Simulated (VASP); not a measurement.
# GeCl2 (P-3m1) in VASP: a series of runs

The runs below take GeCl2 through single point, relaxation of cell and atoms, with LDA.

All numbers are computed with VASP 6.6.1; they aren't measurements. Logs are shortened: lines on timing, memory, paths and dates and some standing lists are left out, and cuts for length are marked.

### Step 1. The cell of the first run

The structure is trigonal, space group P-3m1 (No. 164). Conventional cell: a = 3.780 Å, b = 3.780 Å, c = 5.655 Å, α = 90.00°, β = 90.00°, γ = 120.00°. Ge (site symmetry -3m) has 6 Cl at 2.62 Å within 3.5 Å. Within 3.8 Å of Cl (site symmetry 3m) lie 3 Ge at 2.62 Å and 12 Cl at 3.50 to 3.78 Å.

### Step 2. Single point, LDA

INCAR

```
  PREC = Accurate
  ENCUT = 500
  EDIFF = 1E-6
  ISMEAR = -1
  SIGMA = 0.02
  LREAL = F
  LASPH = T
  NELM = 120
  ALGO = Normal
  ISIF = 2
  LWAVE = F
  LCHARG = T
  GGA = CA
  LELF = T
  LVHAR = T
  NBANDS = 21
  GGA_COMPAT = F
```

KPOINTS

```
Automatic mesh
0
Gamma
  5 5 3
```

POSCAR

```
GeCl2
1.0
    3.7800406960      0.0000000000      0.0000000000
   -1.8900203480      3.2736112701      0.0000000000
    0.0000000000      0.0000000000      5.6549778744
Ge Cl
1 2
Direct
    0.0000000000      0.0000000000      0.0000000000
    0.3333333333      0.6666666667      0.2576920642
    0.6666666667      0.3333333333      0.7423079358
```

Potentials or basis: VASP PAW LDA potentials, release 64 (Ge_d, Cl).

Started as:

```console
$ cat potpaw_LDA.64/Ge_d/POTCAR potpaw_LDA.64/Cl/POTCAR > POTCAR
$ mpirun -np 1 vasp_std > vasp.out
```

OUTCAR:

```text
PREC = Accurate
   ENCUT = 500
   EDIFF = 1E-6
   ISMEAR = -1
   LREAL = F
   LASPH = T
   NELM = 120
   ISIF = 2
   GGA = CA

 ion  position               nearest neighbor table
   1  0.000  0.000  0.000-   2 2.62   3 2.62   3 2.62   2 2.62   3 2.62   2 2.62
   2  0.333  0.667  0.258-   1 2.62   1 2.62   1 2.62
   3  0.667  0.333  0.742-   1 2.62   1 2.62   1 2.62

  LATTYP: Found a hexagonal cell.
 ALAT       =     3.7800406960
 C/A-ratio  =     1.4960097865

  Lattice vectors:

 A1 = (   3.7800406960,   0.0000000000,   0.0000000000)
 A2 = (  -1.8900203480,   3.2736112701,   0.0000000000)
 A3 = (   0.0000000000,   0.0000000000,   5.6549778744)

Analysis of symmetry for initial positions (statically):
=====================================================================
 Subroutine PRICEL returns:
 Original cell was already a primitive cell.

 Routine SETGRP: Setting up the symmetry group for a
 hexagonal supercell.

 Subroutine GETGRP returns: Found 12 space group operations
 (whereof 12 operations were pure point group operations)
 out of a pool of 24 trial point group operations.

The static configuration has the point symmetry D_3d.

Analysis of symmetry for dynamics (positions and initial velocities):
=====================================================================
 Subroutine PRICEL returns:
 Original cell was already a primitive cell.

 Routine SETGRP: Setting up the symmetry group for a
 hexagonal supercell.

 Subroutine GETGRP returns: Found 12 space group operations
 (whereof 12 operations were pure point group operations)
 out of a pool of 24 trial point group operations.

The dynamic configuration has the point symmetry D_3d.

 Subroutine INISYM returns: Found 12 space group operations
 (whereof 12 operations are pure point group operations),
 and found     1 'primitive' translations

----------------------------------------------------------------------------------------

                                     Primitive cell

  volume of cell :      69.9769

  direct lattice vectors                    reciprocal lattice vectors
     3.780040696  0.000000000  0.000000000     0.264547416  0.152736522  0.000000000
    -1.890020348  3.273611270  0.000000000     0.000000000  0.305473044  0.000000000
     0.000000000  0.000000000  5.654977874     0.000000000  0.000000000  0.176835351

  length of vectors
     3.780040696  3.780040696  5.654977874     0.305473044  0.305473044  0.176835351

  position of ions in fractional coordinates (direct lattice)
     0.000000000  0.000000000  0.000000000
     0.333333333  0.666666667  0.257692064
     0.666666667  0.333333333  0.742307936

  ion indices of the primitive-cell ions
   primitive index   ion index
                 1           1
                 2           2
                 3           3

----------------------------------------------------------------------------------------

 KPOINTS: Automatic mesh

Automatic generation of k-mesh.
 Grid dimensions read from file:
 generate k-points for:    5    5    3

 Generating k-lattice:

  Cartesian coordinates                     Fractional coordinates (reciprocal lattice)
     0.052909483  0.030547304  0.000000000     0.200000000  0.000000000  0.000000000
     0.000000000  0.061094609  0.000000000     0.000000000  0.200000000  0.000000000
     0.000000000  0.000000000  0.058945117     0.000000000  0.000000000  0.333333333

  Length of vectors
     0.061094609  0.061094609  0.058945117

  Shift w.r.t. Gamma in fractional coordinates (k-lattice)
     0.000000000  0.000000000  0.000000000

 Subroutine IBZKPT returns following result:
 ===========================================

 Found     12 irreducible k-points:

 Following reciprocal coordinates:
            Coordinates               Weight
  0.000000  0.000000  0.000000      1.000000
  0.200000 -0.000000  0.000000      6.000000
  0.400000 -0.000000  0.000000      6.000000
  0.200000  0.200000  0.000000      6.000000
  0.400000  0.200000  0.000000      6.000000
  0.000000  0.000000  0.333333      2.000000
  0.200000 -0.000000  0.333333      6.000000
  0.000000  0.200000  0.333333      6.000000
  0.400000 -0.000000  0.333333      6.000000
  0.000000  0.400000  0.333333      6.000000
  0.200000  0.200000  0.333333     12.000000
  0.400000  0.200000  0.333333     12.000000
   k-points           NKPTS =     12   k-points in BZ     NKDIM =     12   number of bands    NBANDS=     21
   number of dos      NEDOS =    301   number of ions     NIONS =      3
   total plane-waves  NPLWV =  32928
   dimension x,y,z NGX =    28 NGY =   28 NGZ =   42
   dimension x,y,z NGXF=    56 NGYF=   56 NGZF=   84
   ions per type =               1   2
   NGX,Y,Z   is equivalent  to a cutoff of  12.31, 12.31, 12.35 a.u.
   NGXF,Y,Z  is equivalent  to a cutoff of  24.63, 24.63, 24.69 a.u.
 SYSTEM =  unknown system
   PREC   = accura    normal or accurate (medium, high low for compatibility)
   ISTART =      0    job   : 0-new  1-cont  2-samecut
   ICHARG =      2    charge: 1-file 2-atom 10-const
   ISPIN  =      1    spin polarized calculation?
   LNONCOLLINEAR =      F non collinear calculations
   LSORBIT =      F    spin-orbit coupling
   LASPH  =      T    aspherical Exc in radial PAW
   ENCUT  =  500.0 eV  36.75 Ry    6.06 a.u.   6.89  6.89 10.31*2*pi/ulx,y,z
   NELM   =    120;   NELMIN=  2; NELMDL= -5     # of ELM steps
   EDIFF  = 0.1E-05   stopping-criterion for ELM
   LREAL  =      F    real-space projection
   EDIFFG = 0.1E-04   stopping-criterion for IOM
   NSW    =      0    number of steps for IOM
   IBRION =     -1    ionic relax: 0-MD 1-quasi-New 2-CG
   NFREE  =      0    steps in history (QN), initial steepest desc. (CG)
   ISIF   =      2    stress and relaxation
   ISYM   =      2    0-nonsym 1-usesym 2-fastsym
   POTIM  = 0.5000    time-step for ionic-motion
   TEBEG  =    0.0;   TEEND  =   0.0 temperature during run
   PSTRESS=    0.0 pullay stress
   NELECT =      28.0000    total number of electrons
   NUPDOWN=      -1.0000    fix difference up-down
   EMIN   =  10.00;   EMAX   =-10.00  energy-range for DOS
   EFERMI =   0.00;   METHOD = LEGACY
   ISMEAR =    -1;   SIGMA  =   0.02  broadening in eV -4-tet -1-fermi 0-gaus
   EFERMI_NEDOS =   21; number of points for ismear=-14 and -15
   IALGO  =     38    algorithm
   IMIX   =      4    mixing-type and parameters
     AMIX     =   0.40;   BMIX     =  1.00
     AMIX_MAG =   1.60;   BMIX_MAG =  1.00
  volume/ion in A,a.u.               =      23.33       157.41
  Fermi-wavevector in a.u.,A,eV,Ry     =   1.206357  2.279685 19.800535  1.455298
  Thomas-Fermi vector in A             =   2.342027
   LORBIT       =      0    0 simple, 1 ext, 2 COOP (PROOUT), +10 PAW based schemes
   GGA     = CA    functional components
   LHFCALC =     F    Hartree Fock is set to
   AEXX    =    0.0000 exact exchange contribution
   IVDW    =     0    specifies the selected vdW correction
   LEPSILON=     F    determine dielectric tensor
   LRPA    =     F    only Hartree local field effects (RPA)
 non-spin polarized calculation
  energy-cutoff  :      500.00
  volume of cell :       69.98
 maximum number of plane-waves:      1788
 NGX is ok and might be reduce to    28

 number of electron      27.9999991 magnetization

 Free energy of the ion-electron system (eV)
  ---------------------------------------------------
  ext. energy  EPLUGINS =         0.00000000
  ---------------------------------------------------
  free energy    TOTEN  =       -11.93159443 eV

  energy without entropy =      -11.93159443  energy(sigma->0) =      -11.93159443

 E-fermi :   2.6376     XC(G=0):  -9.5610

 val. band max:        2.1152588666   @ k =   0.2000  -0.0000   0.3333
 cond. band min:       4.4985718106   @ k =   0.0000   0.0000   0.3333
 fundamental gap:      2.3833129440
 Fermi energy:         2.6376118873

 k-point     1 :       0.0000    0.0000    0.0000
  band No.  band energies     occupation
      1     -21.8317      2.00000
      2     -21.8317      2.00000
      3     -21.8276      2.00000
      4     -21.8223      2.00000
      5     -21.8223      2.00000
      6     -13.1977      2.00000
[... 13 lines left out ...]
     20      11.8585      0.00000
     21      11.8585      0.00000

 k-point     2 :       0.2000   -0.0000    0.0000
  band No.  band energies     occupation
      1     -21.8353      2.00000
      2     -21.8300      2.00000
      3     -21.8258      2.00000
      4     -21.8229      2.00000
      5     -21.8209      2.00000
      6     -12.9578      2.00000
[... 13 lines left out ...]
     20      11.6642      0.00000
     21      12.3532      0.00000

 k-point     3 :       0.4000   -0.0000    0.0000
  band No.  band energies     occupation
      1     -21.8417      2.00000
      2     -21.8291      2.00000
      3     -21.8263      2.00000
      4     -21.8201      2.00000
      5     -21.8168      2.00000
      6     -12.4397      2.00000
[... 13 lines left out ...]
     20      12.5553      0.00000
     21      14.1652      0.00000

 k-point     4 :       0.2000    0.2000    0.0000
  band No.  band energies     occupation
      1     -21.8383      2.00000
      2     -21.8309      2.00000
      3     -21.8237      2.00000
      4     -21.8233      2.00000
      5     -21.8180      2.00000
      6     -12.5704      2.00000
[... 13 lines left out ...]
     20      11.9100      0.00000
     21      13.7038      0.00000

 k-point     5 :       0.4000    0.2000    0.0000
  band No.  band energies     occupation
      1     -21.8396      2.00000
      2     -21.8321      2.00000
      3     -21.8240      2.00000
      4     -21.8200      2.00000
      5     -21.8179      2.00000
      6     -12.2057      2.00000
[... 13 lines left out ...]
     20      11.7665      0.00000
     21      14.1689      0.00000
[... 94 lines left out ...]
     20      12.7973      0.00000
     21      13.4665      0.00000

 k-point    10 :       0.0000    0.4000    0.3333
  band No.  band energies     occupation
      1     -21.8417      2.00000
      2     -21.8291      2.00000
      3     -21.8263      2.00000
      4     -21.8201      2.00000
      5     -21.8168      2.00000
      6     -12.3574      2.00000
[... 13 lines left out ...]
     20      12.0433      0.00000
     21      12.9929      0.00000

 k-point    11 :       0.2000    0.2000    0.3333
  band No.  band energies     occupation
      1     -21.8384      2.00000
      2     -21.8309      2.00000
      3     -21.8236      2.00000
      4     -21.8234      2.00000
      5     -21.8180      2.00000
      6     -12.4645      2.00000
[... 13 lines left out ...]
     20      11.8853      0.00000
     21      11.9611      0.00000

 k-point    12 :       0.4000    0.2000    0.3333
  band No.  band energies     occupation
      1     -21.8397      2.00000
      2     -21.8322      2.00000
      3     -21.8241      2.00000
      4     -21.8200      2.00000
      5     -21.8179      2.00000
      6     -12.1620      2.00000
[... 13 lines left out ...]
     20      12.0023      0.00000
     21      13.1238      0.00000

------------------------ aborting loop because EDIFF is reached ----------------------------------------

  FORCE on cell =-STRESS in cart. coord.  units (eV):
  Direction    XX          YY          ZZ          XY          YZ          ZX
  --------------------------------------------------------------------------------------
  -------------------------------------------------------------------------------------
  Total        0.3699641      0.3699641      0.3246265      0.0000000      0.0000000      0.0000000
  in kB        8.4706286      8.4706286      7.4325886      0.0000000      0.0000000      0.0000000
  external PRESSURE =       8.1246153 kB  Pullay stress =       0.0000000 kB

 VOLUME and BASIS-vectors are now :
 -----------------------------------------------------------------------------
  energy-cutoff  :      500.00
  volume of cell :       69.98
      direct lattice vectors                 reciprocal lattice vectors
     3.780040696  0.000000000  0.000000000     0.264547416  0.152736522  0.000000000
    -1.890020348  3.273611270  0.000000000     0.000000000  0.305473044  0.000000000
     0.000000000  0.000000000  5.654977874     0.000000000  0.000000000  0.176835351

 POSITION                                       TOTAL-FORCE (eV/Angst)
 -----------------------------------------------------------------------------------
      0.00000      0.00000      0.00000        -0.000000     -0.000000      0.000000
     -0.00000      2.18241      1.45724         0.000000     -0.000000      0.106503
      1.89002      1.09120      4.19773        -0.000000      0.000000     -0.106503
 -----------------------------------------------------------------------------------
    total drift:                               -0.000000     -0.000000      0.000000

  FREE ENERGIE OF THE ION-ELECTRON SYSTEM (eV)
  ---------------------------------------------------
  free  energy   TOTEN  =       -11.9315944285 eV

  energy  without entropy=      -11.9315944285  energy(sigma->0) =      -11.93159443
```

It took 17 s on 1 thread of Intel Xeon 8259CL, shared host; peak memory 0.15 GiB.

What came out:

* Free energy: -11.9316 eV
* Pressure: 0.8 GPa
* Largest force: 0.107 eV/Å
* Band gap on the k mesh: 2.38 eV (least direct gap 2.57 eV)

Forces on the atoms (eV/Å):
```
Ge   0.000  0.000  0.000
Cl   0.000  0.000  0.107
Cl   0.000  0.000 -0.107
```

Stress tensor (GPa, compression positive):
```
0.85 0.00 0.00
0.00 0.85 0.00
0.00 0.00 0.74
```

Levels at points of the mesh, in eV from the valence-band top:
```csv
k point,band 10,band 11,band 12,band 13,band 14,band 15,band 16,band 17,band 18,band 19
"(0.00, 0.00, 0.00)",-2.13,-2.08,-2.08,-1.46,-1.24,2.54,4.07,4.07,8.34,9.46
```

(Part 1 of 2 ends here.)
